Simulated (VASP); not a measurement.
# CsNi5 (P1) in VASP: single point with PBE

Aim: the single point of CsNi5 with PBE.

Program: VASP 6.6.1. These are calculated values, not measurements. Logs are shortened: lines on timing, memory, paths and dates and some standing lists are left out, and cuts for length are marked.

## (1) The cell of the first run

The typed cell holds 6 atoms: a = 5.120 Å, b = 5.129 Å, c = 4.219 Å, α = 89.89°, β = 89.89°, γ = 59.86°.

## (2) Single point, PBE

POSCAR reads:

```
CsNi5
1.0
    2.5521980000      4.4383520000      0.0050220000
   -2.5616280000      4.4437960000      0.0047390000
    0.0002330000      0.0046340000      4.2189440000
Ni Cs
5 1
Direct
    0.4887620000      0.5011620000      0.5128840000
    0.4905630000      0.0171390000      0.5215340000
    0.9833730000      0.4999140000      0.4937030000
    0.3362980000      0.3013890000      0.9906270000
    0.6748330000      0.6775990000      0.9960770000
    0.9935260000      0.9926440000      0.9869120000
```

INCAR.step1 reads:

```
SYSTEM = CsNi5
PREC = Accurate
ENCUT = 520
EDIFF = 1E-6
ISMEAR = -1
SIGMA = 0.1
LREAL = .FALSE.
LASPH = .TRUE.
NELM = 100
ALGO = Normal
ISIF = 2
LWAVE = .FALSE.
LCHARG = .TRUE.
LMAXMIX = 4
GGA = PE
NBANDS = 38
```

KPOINTS.step1 reads:

```
Automatic mesh
0
Gamma
  4 4 4
  0 0 0.5
```

INCAR.step2 reads:

```
SYSTEM = CsNi5
PREC = Accurate
ENCUT = 520
EDIFF = 1E-6
ISMEAR = -5
SIGMA = 0.1
LREAL = .FALSE.
LASPH = .TRUE.
NELM = 100
ALGO = Normal
ISIF = 2
LWAVE = .FALSE.
LCHARG = .FALSE.
LMAXMIX = 4
GGA = PE
LORBIT = 11
NBANDS = 38
NEDOS = 2001
ICHARG = 11
```

KPOINTS.step2 reads:

```
Automatic mesh
0
G
  6 6 6
  0 0 0
```

Potentials or basis: VASP PAW PBE potentials, release 64 (Ni, Cs_sv).

Started as:

```bash
cat potpaw_PBE.64/Ni/POTCAR potpaw_PBE.64/Cs_sv/POTCAR > POTCAR
cp INCAR.step1 INCAR
cp KPOINTS.step1 KPOINTS
mpirun -np 1 vasp_std > vasp.out
cp INCAR.step2 INCAR
cp KPOINTS.step2 KPOINTS
mpirun -np 1 vasp_std > vasp.out
```

OUTCAR:

```text
SYSTEM = CsNi5
   PREC = Accurate
   ENCUT = 520
   EDIFF = 1E-6
   ISMEAR = -5
   LREAL = .FALSE.
   LASPH = .TRUE.
   NELM = 100
   ISIF = 2
   GGA = PE
   LORBIT = 11
   ICHARG = 11

 ion  position               nearest neighbor table
   1  0.489  0.501  0.513-   2 2.48   3 2.53   4 2.55   3 2.59   5 2.60   2 2.65   5 2.71   4 2.71

   2  0.491  0.017  0.522-   4 2.35   1 2.48   5 2.51   3 2.54   4 2.57   3 2.59   1 2.65   5 2.68

   3  0.983  0.500  0.494-   5 2.51   5 2.52   1 2.53   2 2.54   2 2.59   1 2.59   4 2.62   4 2.64

   4  0.336  0.301  0.991-   2 2.35   1 2.55   2 2.57   3 2.62   3 2.64   1 2.71   5 2.77   6 2.89
                             6 2.91   5 2.94   6 3.07
   5  0.675  0.678  0.996-   2 2.51   3 2.51   3 2.52   1 2.60   2 2.68   1 2.71   4 2.77   6 2.81
                             4 2.94   6 3.02   6 3.04
   6  0.994  0.993  0.987-   5 2.81   4 2.89   4 2.91   5 3.02   5 3.04   4 3.07

  Warning from LATTYP: Got some problem with cell dimensions!
  Tried to take original basis but could not verify dimensions!
  LATTYP: Found a triclinic cell.
 ALAT       =     5.1198347950
 B/A-ratio  =     0.9988269369
 C/A-ratio  =     0.8240395873
 COS(alpha) =     0.0001093978
 COS(beta)  =     0.0019605979
 COS(gamma) =     0.4975691636

  Lattice vectors:

 A1 = (  -2.5521980000,  -4.4383520000,  -0.0050220000)
 A2 = (  -5.1138260000,   0.0054440000,  -0.0002830000)
 A3 = (  -0.0002330000,  -0.0046340000,  -4.2189440000)

Analysis of symmetry for initial positions (statically):
=====================================================================
 Subroutine PRICEL returns:
 Original cell was already a primitive cell.

 Routine SETGRP: Setting up the symmetry group for a
 triclinic supercell.

 Subroutine GETGRP returns: Found  1 space group operations
 (whereof  1 operations were pure point group operations)
 out of a pool of  2 trial point group operations.

The static configuration has the point symmetry C_1 .

Analysis of symmetry for dynamics (positions and initial velocities):
=====================================================================
 Subroutine PRICEL returns:
 Original cell was already a primitive cell.

 Routine SETGRP: Setting up the symmetry group for a
 triclinic supercell.

 Subroutine GETGRP returns: Found  1 space group operations
 (whereof  1 operations were pure point group operations)
 out of a pool of  2 trial point group operations.

The dynamic configuration has the point symmetry C_1 .

[... 122 lines left out ...]
   EFERMI =   0.00;   METHOD = LEGACY
   ISMEAR =    -5;   SIGMA  =   0.10  broadening in eV -4-tet -1-fermi 0-gaus
   EFERMI_NEDOS =   21; number of points for ismear=-14 and -15
   IALGO  =     38    algorithm
   IMIX   =      4    mixing-type and parameters
     AMIX     =   0.40;   BMIX     =  1.00
     AMIX_MAG =   1.60;   BMIX_MAG =  1.00
  volume/ion in A,a.u.               =      15.97       107.77
  Fermi-wavevector in a.u.,A,eV,Ry     =   1.392772  2.631957 26.392758  1.939813
  Thomas-Fermi vector in A             =   2.516482
   LORBIT       =     11    0 simple, 1 ext, 2 COOP (PROOUT), +10 PAW based schemes
   GGA     = PE    functional components
   LHFCALC =     F    Hartree Fock is set to
   AEXX    =    0.0000 exact exchange contribution
   IVDW    =     0    specifies the selected vdW correction
   LEPSILON=     F    determine dielectric tensor
   LRPA    =     F    only Hartree local field effects (RPA)
 non-spin polarized calculation
 Fermi weights with tetrahedron method with Bloechl corrections
  energy-cutoff  :      520.00
  volume of cell :       95.82
 maximum number of plane-waves:      2639
 NGX is ok and might be reduce to    40

 number of electron      58.9999999 magnetization

 Free energy of the ion-electron system (eV)
  ---------------------------------------------------
  ext. energy  EPLUGINS =         0.00000000
  ---------------------------------------------------
  free energy    TOTEN  =       -24.11944175 eV

  energy without entropy =      -24.11944175  energy(sigma->0) =      -24.11944175

 E-fermi :   5.9701     XC(G=0): -11.5226

 val. band max:        6.0506400126   @ k =   0.0000   0.0000   0.0000
 cond. band min:       5.9166936376   @ k =   0.0000  -0.0000   0.3333
 fundamental gap:     -0.1339463750
 Fermi energy:         5.9701269700

 k-point     1 :       0.0000    0.0000    0.0000
  band No.  band energies     occupation
      1     -15.1449      2.00000
      2      -2.6509      2.00000
      3      -2.4549      2.00000
      4      -1.7743      2.00000
      5      -0.2027      2.00000
      6       2.8923      2.00000
[... 973 lines left out ...]
     37      11.4986      0.00000
     38      11.6748      0.00000

 [... further k-points ...]

------------------------ aborting loop because EDIFF is reached ----------------------------------------

  FORCE on cell =-STRESS in cart. coord.  units (eV):
  Direction    XX          YY          ZZ          XY          YZ          ZX
  --------------------------------------------------------------------------------------
  -------------------------------------------------------------------------------------
  Total       -2.5865179     -1.3919570     -6.5873336      0.1807820      0.0868666     -0.2363775
  in kB      -43.2503245    -23.2755371   -110.1497561      3.0229362      1.4525346     -3.9525734
  external PRESSURE =     -58.8918726 kB  Pullay stress =       0.0000000 kB

 VOLUME and BASIS-vectors are now :
 -----------------------------------------------------------------------------
  energy-cutoff  :      520.00
  volume of cell :       95.82
      direct lattice vectors                 reciprocal lattice vectors
     2.552198000  4.438352000  0.005022000     0.195668387  0.112793264 -0.000134696
    -2.561628000  4.443796000  0.004739000    -0.195428664  0.112378020 -0.000112641
     0.000233000  0.004634000  4.218944000    -0.000013394 -0.000260493  0.237026424

 POSITION                                       TOTAL-FORCE (eV/Angst)
 -----------------------------------------------------------------------------------
     -0.03625      4.39874      2.16866        -0.004675      0.142087     -0.262689
      1.20823      2.25587      2.20287         0.334441     -0.408984     -0.740463
      1.22928      6.58836      2.09021         0.087265      0.126440      0.038945
      0.08648      2.83651      4.18252        -0.425664      0.142905      0.522421
     -0.01322      6.01087      4.20899        -0.093321     -0.263600      0.202033
     -0.00688      8.82530      4.17342         0.101954      0.261153      0.239753
 -----------------------------------------------------------------------------------
    total drift:                               -0.002685     -0.001834      0.046998

  FREE ENERGIE OF THE ION-ELECTRON SYSTEM (eV)
  ---------------------------------------------------
  free  energy   TOTEN  =       -24.1194417457 eV

  energy  without entropy=      -24.1194417457  energy(sigma->0) =      -24.11944175

 total charge

# of ion       s       p       d       tot
------------------------------------------
    1        0.475   0.297   8.286   9.058
    2        0.500   0.341   8.287   9.128
    3        0.486   0.319   8.283   9.087
    4        0.456   0.316   8.409   9.181
    5        0.448   0.306   8.419   9.173
    6        1.861   4.556   0.220   6.637
--------------------------------------------------
tot          4.225   6.135  41.903  52.263
```

OUTCAR.step1:

```text
SYSTEM = CsNi5
   PREC = Accurate
   ENCUT = 520
   EDIFF = 1E-6
   ISMEAR = -1
   LREAL = .FALSE.
[... 1233 lines left out ...]
      0.08648      2.83651      4.18252        -0.436309      0.132249      0.550846
     -0.01322      6.01087      4.20899        -0.076421     -0.263577      0.200283
     -0.00688      8.82530      4.17342         0.114899      0.262589      0.227583
 -----------------------------------------------------------------------------------
    total drift:                               -0.000716      0.000426     -0.000287

  FREE ENERGIE OF THE ION-ELECTRON SYSTEM (eV)
  ---------------------------------------------------
  free  energy   TOTEN  =       -24.3386357915 eV

  energy  without entropy=      -23.8951802232  energy(sigma->0) =      -24.11690801
```

OSZICAR.step1:

```text
N       E                     dE             d eps       ncg     rms          rms(c)
DAV:   1     0.435243558870E+03    0.43524E+03   -0.26921E+04  2432   0.196E+03
DAV:   2     0.117169577216E+02   -0.42353E+03   -0.40929E+03  2432   0.389E+02
DAV:   3    -0.270838453849E+02   -0.38801E+02   -0.36134E+02  2702   0.137E+02
DAV:   4    -0.286314692553E+02   -0.15476E+01   -0.15401E+01  2618   0.262E+01
[... 11 lines left out ...]
DAV:  16    -0.243386348074E+02   -0.32462E-04   -0.13442E-03  2738   0.497E-01    0.364E-02
DAV:  17    -0.243386585375E+02   -0.23730E-04   -0.16177E-04  2760   0.202E-01    0.723E-02
DAV:  18    -0.243386372508E+02    0.21287E-04   -0.13073E-04  3512   0.181E-01    0.155E-02
DAV:  19    -0.243386358723E+02    0.13784E-05   -0.12308E-05  2718   0.444E-02    0.426E-03
DAV:  20    -0.243386357915E+02    0.80866E-07   -0.21377E-06  1546   0.205E-02
   1 F= -.24338636E+02 E0= -.24116908E+02  d E =-.443456E+00
```

It took 4.4 min on 1 thread of AMD EPYC 7R13 (Zen 3), shared host; peak memory 0.41 GiB.

What came out:

| Quantity | Value |
| --- | --- |
| Valence electrons inside the program's atomic spheres | Ni 9.06, 9.13, 9.09, 9.18, 9.17; Cs 6.64 |

Levels at points of the mesh, in eV from the Fermi level:
```csv
k point,band 28,band 29,band 30,band 31,band 32,band 33
"(0.00, 0.00, 0.00)",0.08,0.14,0.34,1.09,1.94,2.15
"(0.50, 0.00, 0.00)",-0.34,-0.23,-0.12,0.11,1.56,2.84
"(0.00, 0.50, 0.00)",-0.32,-0.22,-0.17,0.09,1.53,2.89
"(0.50, 0.50, 0.00)",-0.41,-0.30,-0.07,0.15,1.58,2.65
"(0.00, 0.00, 0.50)",-0.15,0.17,0.21,0.32,1.08,1.18
"(0.50, 0.00, 0.50)",-0.26,-0.24,0.03,0.24,0.73,0.93
"(0.00, 0.50, 0.50)",-0.22,-0.18,0.02,0.23,0.65,0.81
"(0.50, 0.50, 0.50)",-0.28,-0.26,0.01,0.25,0.94,1.02
```

Caveat: the k points lie up to 0.37 Å⁻¹ apart; spin-orbit coupling is left out, which moves the levels of the heavy elements; tetrahedron occupations give inexact forces and stress in metals.
